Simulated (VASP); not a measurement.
Be3CdSe4, 8 atoms in the cell. Symmetry: C2/m, No. 12, monoclinic system. The conventional cell has a = 11.953 Å, b = 3.505 Å, c = 6.824 Å, α = 90.00°, β = 97.27°, γ = 90.00°. Within 3.0 Å of Be (site symmetry 2/m) lie 6 Se at 2.29 to 2.64 Å. Within 3.0 Å of Be (site symmetry m) lie 5 Se at 2.28 to 2.42 Å and 2 Be at 3.00 Å. Cd (site symmetry 2/m) has 6 Se at 2.75 to 2.79 Å and 2 Cd at 3.51 Å within 3.6 Å. Within 3.0 Å of Se (site symmetry m) lie 3 Be at 2.29 to 2.38 Å and 2 Cd at 2.79 Å. Within 3.0 Å of Se (site symmetry m) lie 5 Be at 2.28 to 2.64 Å and 1 Cd at 2.75 Å. 

| Quantity | Value |
| --- | --- |
| Program | VASP 6.6.1 |
| Task | single point |
| Functional | PBEsol |
| Potentials or basis | VASP PAW PBE potentials, release 64 (Be, Cd, Se) |
| Cutoff | 600 eV |
| k mesh | 6 × 6 × 4 |
| Occupations | fermi-dirac, width 0.03 eV |
| Spin | no spin polarisation |
| Dipole correction | no |
| Further INCAR settings | ALGO = Normal; EDIFF = 1e-06; NBANDS = 31 |

Potentials or basis: VASP PAW PBE potentials, release 64 (Be, Cd, Se).

Run with:

```sh
$ cat potpaw_PBE.64/Be/POTCAR potpaw_PBE.64/Cd/POTCAR potpaw_PBE.64/Se/POTCAR > POTCAR
$ mpirun -np 1 vasp_std > vasp.out
```

Hardware: 1 thread of Oxide Virtual Turin-like Processor, with other jobs on the host.

**Question.** Estimate the wall time of this run.

**Answer.** It took 8.3 min on 1 thread of Oxide Virtual Turin-like Processor, with other jobs on the host, peak memory 0.48 GiB. Counts: scf iterations 14, k points 47.
